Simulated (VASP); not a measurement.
# InAs (F-43m) in VASP: single point with PBEsol

Aim: the single point of InAs with PBEsol.

All numbers are computed with VASP 6.6.1; they aren't measurements. Logs are shortened: lines on timing, memory, paths and dates and some standing lists are left out, and cuts for length are marked.

## Step 1: The cell of the first run

The structure is cubic, space group F-43m (No. 216). The conventional cell has a = 6.087 Å, b = 6.087 Å, c = 6.087 Å, α = 90.00°, β = 90.00°, γ = 90.00°. Within 3.5 Å of In (site symmetry -43m) lie 4 As at 2.64 Å. Within 3.5 Å of As (site symmetry -43m) lie 4 In at 2.64 Å.

## Step 2: Single point, PBEsol

The input, INCAR:

```
SYSTEM = InAs
PREC = Accurate
ENCUT = 500
EDIFF = 1E-6
ISMEAR = 0
SIGMA = 0.01
LREAL = .FALSE.
LASPH = .TRUE.
NELM = 120
ALGO = Normal
ISIF = 2
LWAVE = .FALSE.
LCHARG = .FALSE.
GGA = PS
NBANDS = 16
GGA_COMPAT = .FALSE.
```

The input, KPOINTS:

```
Automatic mesh
0
G
  10 10 10
  0 0 0
```

The input, POSCAR:

```
InAs
1.0
    0.0000000000      3.0436879110      3.0436879110
    3.0436879110      0.0000000000      3.0436879110
    3.0436879110      3.0436879110      0.0000000000
In As
1 1
Direct
    0.0000000000      0.0000000000      0.0000000000
    0.2500000000      0.2500000000      0.2500000000
```

Potentials or basis: VASP PAW PBE potentials, release 64 (In_d, As).

Launch:

```
$ cat potpaw_PBE.64/In_d/POTCAR potpaw_PBE.64/As/POTCAR > POTCAR
$ mpirun -np 1 vasp_std > vasp.out
```

OUTCAR:

```text
SYSTEM = InAs
   PREC = Accurate
   ENCUT = 500
   EDIFF = 1E-6
   ISMEAR = 0
   LREAL = .FALSE.
   LASPH = .TRUE.
   NELM = 120
   ISIF = 2
   GGA = PS

 ion  position               nearest neighbor table
   1  0.000  0.000  0.000-   2 2.64   2 2.64   2 2.64   2 2.64
   2  0.250  0.250  0.250-   1 2.64   1 2.64   1 2.64   1 2.64

  LATTYP: Found a face centered cubic cell.
 ALAT       =     6.0873758220

  Lattice vectors:

 A1 = (   0.0000000000,   3.0436879110,   3.0436879110)
 A2 = (   3.0436879110,   0.0000000000,   3.0436879110)
 A3 = (   3.0436879110,   3.0436879110,   0.0000000000)

Analysis of symmetry for initial positions (statically):
=====================================================================
 Subroutine PRICEL returns:
 Original cell was already a primitive cell.

 Routine SETGRP: Setting up the symmetry group for a
 face centered cubic supercell.

 Subroutine GETGRP returns: Found 24 space group operations
 (whereof 24 operations were pure point group operations)
 out of a pool of 48 trial point group operations.

The static configuration has the point symmetry T_d .

Analysis of symmetry for dynamics (positions and initial velocities):
=====================================================================
 Subroutine PRICEL returns:
 Original cell was already a primitive cell.

 Routine SETGRP: Setting up the symmetry group for a
 face centered cubic supercell.

 Subroutine GETGRP returns: Found 24 space group operations
 (whereof 24 operations were pure point group operations)
 out of a pool of 48 trial point group operations.

The dynamic configuration has the point symmetry T_d .

 Subroutine INISYM returns: Found 24 space group operations
 (whereof 24 operations are pure point group operations),
 and found     1 'primitive' translations

----------------------------------------------------------------------------------------

                                     Primitive cell

  volume of cell :      56.3937

  direct lattice vectors                    reciprocal lattice vectors
     0.000000000  3.043687911  3.043687911    -0.164274398  0.164274398  0.164274398
     3.043687911  0.000000000  3.043687911     0.164274398 -0.164274398  0.164274398
     3.043687911  3.043687911  0.000000000     0.164274398  0.164274398 -0.164274398

  length of vectors
     4.304424723  4.304424723  4.304424723     0.284531604  0.284531604  0.284531604

  position of ions in fractional coordinates (direct lattice)
     0.000000000  0.000000000  0.000000000
     0.250000000  0.250000000  0.250000000

  ion indices of the primitive-cell ions
   primitive index   ion index
                 1           1
                 2           2

----------------------------------------------------------------------------------------

 KPOINTS: Automatic mesh

Automatic generation of k-mesh.
 Grid dimensions read from file:
 generate k-points for:   10   10   10

 Generating k-lattice:

  Cartesian coordinates                     Fractional coordinates (reciprocal lattice)
    -0.016427440  0.016427440  0.016427440     0.100000000  0.000000000  0.000000000
     0.016427440 -0.016427440  0.016427440     0.000000000  0.100000000  0.000000000
     0.016427440  0.016427440 -0.016427440     0.000000000  0.000000000  0.100000000

  Length of vectors
     0.028453160  0.028453160  0.028453160

  Shift w.r.t. Gamma in fractional coordinates (k-lattice)
     0.000000000  0.000000000  0.000000000

 Subroutine IBZKPT returns following result:
 ===========================================

 Found     47 irreducible k-points:

 Following reciprocal coordinates:
            Coordinates               Weight
  0.000000  0.000000  0.000000      1.000000
  0.100000  0.000000  0.000000      8.000000
  0.200000  0.000000  0.000000      8.000000
  0.300000  0.000000  0.000000      8.000000
  0.400000  0.000000  0.000000      8.000000
  0.500000  0.000000  0.000000      4.000000
[... 16 lines left out ...]
  0.300000  0.300000  0.000000      6.000000
  0.400000  0.300000  0.000000     24.000000
 [... further k-points ...]
   k-points           NKPTS =     47   k-points in BZ     NKDIM =     47   number of bands    NBANDS=     16
   number of dos      NEDOS =    301   number of ions     NIONS =      2
   total plane-waves  NPLWV =  32768
   dimension x,y,z NGX =    32 NGY =   32 NGZ =   32
   dimension x,y,z NGXF=    64 NGYF=   64 NGZF=   64
   ions per type =               1   1
   NGX,Y,Z   is equivalent  to a cutoff of  12.36, 12.36, 12.36 a.u.
   NGXF,Y,Z  is equivalent  to a cutoff of  24.72, 24.72, 24.72 a.u.
 SYSTEM =  InAs
   PREC   = accura    normal or accurate (medium, high low for compatibility)
   ISTART =      0    job   : 0-new  1-cont  2-samecut
   ICHARG =      2    charge: 1-file 2-atom 10-const
   ISPIN  =      1    spin polarized calculation?
   LNONCOLLINEAR =      F non collinear calculations
   LSORBIT =      F    spin-orbit coupling
   LASPH  =      T    aspherical Exc in radial PAW
   ENCUT  =  500.0 eV  36.75 Ry    6.06 a.u.   7.85  7.85  7.85*2*pi/ulx,y,z
   NELM   =    120;   NELMIN=  2; NELMDL= -5     # of ELM steps
   EDIFF  = 0.1E-05   stopping-criterion for ELM
   LREAL  =      F    real-space projection
   EDIFFG = 0.1E-04   stopping-criterion for IOM
   NSW    =      0    number of steps for IOM
   IBRION =     -1    ionic relax: 0-MD 1-quasi-New 2-CG
   NFREE  =      0    steps in history (QN), initial steepest desc. (CG)
   ISIF   =      2    stress and relaxation
   ISYM   =      2    0-nonsym 1-usesym 2-fastsym
   POTIM  = 0.5000    time-step for ionic-motion
   TEBEG  =    0.0;   TEEND  =   0.0 temperature during run
   PSTRESS=    0.0 pullay stress
   NELECT =      18.0000    total number of electrons
   NUPDOWN=      -1.0000    fix difference up-down
   EMIN   =  10.00;   EMAX   =-10.00  energy-range for DOS
   EFERMI =   0.00;   METHOD = LEGACY
   ISMEAR =     0;   SIGMA  =   0.01  broadening in eV -4-tet -1-fermi 0-gaus
   EFERMI_NEDOS =   21; number of points for ismear=-14 and -15
   IALGO  =     38    algorithm
   IMIX   =      4    mixing-type and parameters
     AMIX     =   0.40;   BMIX     =  1.00
     AMIX_MAG =   1.60;   BMIX_MAG =  1.00
  volume/ion in A,a.u.               =      28.20       190.28
  Fermi-wavevector in a.u.,A,eV,Ry     =   1.118808  2.114240 17.030838  1.251731
  Thomas-Fermi vector in A             =   2.255442
   LORBIT       =      0    0 simple, 1 ext, 2 COOP (PROOUT), +10 PAW based schemes
   GGA     = PS    functional components
   LHFCALC =     F    Hartree Fock is set to
   AEXX    =    0.0000 exact exchange contribution
   IVDW    =     0    specifies the selected vdW correction
   LEPSILON=     F    determine dielectric tensor
   LRPA    =     F    only Hartree local field effects (RPA)
 non-spin polarized calculation
 Gauss-broadening in eV      SIGMA  =   0.01
  energy-cutoff  :      500.00
  volume of cell :       56.39
 maximum number of plane-waves:      1459
   NGX = 15   NGY = 15   NGZ = 15

 number of electron      17.9999992 magnetization

 Free energy of the ion-electron system (eV)
  ---------------------------------------------------
  ext. energy  EPLUGINS =         0.00000000
  ---------------------------------------------------
  free energy    TOTEN  =        -8.48977422 eV

  energy without entropy =       -8.48975879  energy(sigma->0) =       -8.48976650

 E-fermi :   4.1760     XC(G=0):  -9.1975

 val. band max:        4.1729207005   @ k =   0.0000   0.0000   0.0000
 cond. band min:       5.0050354130   @ k =   0.5000   0.0000   0.0000
 fundamental gap:      0.8321147125
 Fermi energy:         4.1759662610

 k-point     1 :       0.0000    0.0000    0.0000
  band No.  band energies     occupation
      1     -10.1190      2.00000
      2     -10.1190      2.00000
      3     -10.1190      2.00000
      4      -9.9992      2.00000
      5      -9.9992      2.00000
      6      -7.5895      2.00000
[... 8 lines left out ...]
     15      13.7869      0.00000
     16      13.7869      0.00000

 k-point     2 :       0.1000    0.0000    0.0000
  band No.  band energies     occupation
      1     -10.1316      2.00000
      2     -10.1154      2.00000
      3     -10.1154      2.00000
      4      -9.9993      2.00000
      5      -9.9993      2.00000
      6      -7.4882      2.00000
[... 8 lines left out ...]
     15      13.0617      0.00000
     16      13.0617      0.00000

 k-point     3 :       0.2000    0.0000    0.0000
  band No.  band energies     occupation
      1     -10.1629      2.00000
      2     -10.1064      2.00000
      3     -10.1064      2.00000
      4      -9.9989      2.00000
      5      -9.9989      2.00000
      6      -7.2008      2.00000
[... 8 lines left out ...]
     15      12.6047      0.00000
     16      12.6047      0.00000

 k-point     4 :       0.3000    0.0000    0.0000
  band No.  band energies     occupation
      1     -10.1992      2.00000
      2     -10.0970      2.00000
      3     -10.0970      2.00000
      4      -9.9967      2.00000
      5      -9.9967      2.00000
      6      -6.7829      2.00000
[... 8 lines left out ...]
     15      12.8872      0.00000
     16      12.8872      0.00000
[... 324 lines left out ...]
 k-point    22 :      -0.2000    0.2000    0.0000
  band No.  band energies     occupation
      1     -10.2106      2.00000
      2     -10.0916      2.00000
      3     -10.0889      2.00000
      4     -10.0031      2.00000
      5      -9.9946      2.00000
      6      -6.6408      2.00000
[... 8 lines left out ...]
     15      13.8133      0.00000
     16      14.5730      0.00000

 k-point    23 :       0.3000    0.3000    0.0000
  band No.  band energies     occupation
      1     -10.2413      2.00000
      2     -10.0692      2.00000
      3     -10.0692      2.00000
      4     -10.0216      2.00000
      5      -9.9850      2.00000
      6      -6.5129      2.00000
[... 8 lines left out ...]
     15      14.7147      0.00000
     16      15.8053      0.00000

 k-point    24 :       0.4000    0.3000    0.0000
  band No.  band energies     occupation
      1     -10.2609      2.00000
      2     -10.0622      2.00000
      3     -10.0599      2.00000
      4     -10.0242      2.00000
      5      -9.9828      2.00000
      6      -6.1744      2.00000
[... 8 lines left out ...]
     15      15.1758      0.00000
     16      16.0078      0.00000

 [... further k-points ...]
[... 5 lines left out ...]
  --------------------------------------------------------------------------------------
  -------------------------------------------------------------------------------------
  Total        0.0287138      0.0287138      0.0287138     -0.0000000      0.0000000      0.0000000
  in kB        0.8157749      0.8157749      0.8157749     -0.0000000      0.0000000      0.0000000
  external PRESSURE =       0.8157749 kB  Pullay stress =       0.0000000 kB

 VOLUME and BASIS-vectors are now :
 -----------------------------------------------------------------------------
  energy-cutoff  :      500.00
  volume of cell :       56.39
      direct lattice vectors                 reciprocal lattice vectors
     0.000000000  3.043687911  3.043687911    -0.164274398  0.164274398  0.164274398
     3.043687911  0.000000000  3.043687911     0.164274398 -0.164274398  0.164274398
     3.043687911  3.043687911  0.000000000     0.164274398  0.164274398 -0.164274398

 POSITION                                       TOTAL-FORCE (eV/Angst)
 -----------------------------------------------------------------------------------
      0.00000      0.00000      0.00000        -0.000000      0.000000      0.000000
      1.52184      1.52184      1.52184         0.000000     -0.000000     -0.000000
 -----------------------------------------------------------------------------------
    total drift:                               -0.000000     -0.000000     -0.000000

  FREE ENERGIE OF THE ION-ELECTRON SYSTEM (eV)
  ---------------------------------------------------
  free  energy   TOTEN  =        -8.4897742166 eV

  energy  without entropy=       -8.4897587904  energy(sigma->0) =       -8.48976650
```

Run time: 48 s. Hardware: 1 thread of Intel Xeon 8481C, shared host; peak memory 0.2 GiB.

What came out:

| Property | Result |
| --- | --- |
| Free energy | -8.4898 eV |
| Pressure | 0.1 GPa |
| Band gap on the k mesh | zero (filled and empty bands touch) |

Caveat: semilocal functionals underestimate gaps, and a narrow one can read as zero; the PAW data sets were made with another functional, which shifts forces and pressure a little; spin-orbit coupling is left out, which moves the levels of the heavy elements.

The gap in the log of VASP goes by the Fermi energy; the results here count the filled bands.